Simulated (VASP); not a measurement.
Input of a VASP 6.6.1 run:

Contents of INCAR:

```
PREC     = Accurate       # precision mode
ENCUT    = 520            # plane-wave cutoff, eV
EDIFF    = 1E-7           # SCF threshold, eV
ISMEAR   = 0              # smearing method
SIGMA    = 0.1            # smearing width, eV
LREAL    = F              # projectors in reciprocal space
LASPH    = T              # aspherical terms in the spheres
NELM     = 100            # most SCF steps
ALGO     = Normal         # electronic algorithm
ISIF     = 2              # what is computed and relaxed
LWAVE    = F              # write WAVECAR
LCHARG   = F              # write CHGCAR
GGA      = PE             # functional
NBANDS   = 28             # bands
```

KPOINTS

```
Automatic mesh
0
Gamma
  6 6 6
```

The input POSCAR:

```
MgSn2N2
1.0
    2.0928873079      1.2083290506      5.9939003745
   -2.0928873079      1.2083290506      5.9939003745
    0.0000000000     -2.4166581012      5.9939003745
Mg Sn N
1 2 2
Direct
    0.0000000000      0.0000000000      0.0000000000
    0.2325907840      0.2325907840      0.2325907840
    0.7674092160      0.7674092160      0.7674092160
    0.1133871597      0.1133871597      0.1133871597
    0.8866128403      0.8866128403      0.8866128403
```

Potentials or basis: VASP PAW PBE potentials, release 64 (Mg, Sn_d, N).

Launch:

```bash
$ cat potpaw_PBE.64/Mg/POTCAR potpaw_PBE.64/Sn_d/POTCAR potpaw_PBE.64/N/POTCAR > POTCAR
$ mpirun -np 1 vasp_std > vasp.out
```

(1) What does it give for the largest force?

(2) Estimate the band gap on the k mesh.

Results:

(1) 0.054 eV/Å.

(2) 0.75 eV (least direct gap 0.87 eV).

Caveat: semilocal functionals underestimate gaps, and a narrow one can read as zero; spin-orbit coupling is left out, which moves the levels of the heavy elements.

Time and hardware: the PBE single point behind this (5 atoms in its input) needed 86 s of wall time on one MPI rank of Intel Xeon 6975P-C (Granite Rapids). The host was shared with other jobs, which can slow a run.
